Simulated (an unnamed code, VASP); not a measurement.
**Two plane-wave programs on SiSn2Ge3**

```
CELL_PARAMETERS angstrom
4.81014 0.00000 0.00000
-2.40507 4.16570 0.00000
0.00000 0.00000 6.48676
ATOMIC_POSITIONS crystal
Si 0.00000 0.00000 0.00000
Sn 0.33333 0.66667 0.16765
Sn 0.66667 0.33333 0.83235
Ge 0.33333 0.66667 0.63008
Ge 0.66667 0.33333 0.36992
Ge 0.00000 0.00000 0.50000
```

Change from the starting cell: species swapped into the Li3LaBi2 type (P-3m1, No. 164).

Alike in both runs: functional PBE; k mesh 6 × 6 × 2; occupations gaussian, width 0.1 eV; no spin polarisation.

The unnamed code relaxed the structure, and its values are those at the end. VASP's run is a single point on that final structure, the one shown.

|  | VASP | unnamed code |
| --- | --- | --- |
| version | VASP 6.6.1 | unnamed code |
| potentials or method | VASP PAW PBE potentials, release 64 (Si, Sn_d, Ge_d) | scalar-relativistic, plane waves, PAW |
| plane-wave cutoff (eV) | 520 | 420 |
| valence electrons in the cell | 74 | 74 |

```tsv
	VASP	unnamed code	unnamed code less VASP
gap on the k mesh at the Fermi level (eV)	none	none	-
pressure (GPa)	0.1	0.1	+0.01
rms of the force components (eV/Å)	0.013	0.012	-0.0014
```

A gap of «none» marks a metal or a gap that the smearing closes. The functional is the same, so the differences come from potentials, cutoffs and numerics.

The k mesh is coarse, so the values compare programs but aren't converged.

Cost of the runs:

- unnamed code: 104 s of wall time on 1 thread of an Intel Xeon at 2.5 GHz (Skylake/Cascade Lake), started by `dft run input.yaml --threads 1 --pin off --max-ram 2560MiB --backend cpu --events-out ev --progress --plain --runs-dir out`.

Each run was timed once on a shared host, so it is rough. The unnamed code's time covers its whole relaxation, of 7 steps. The unnamed code was a development build.
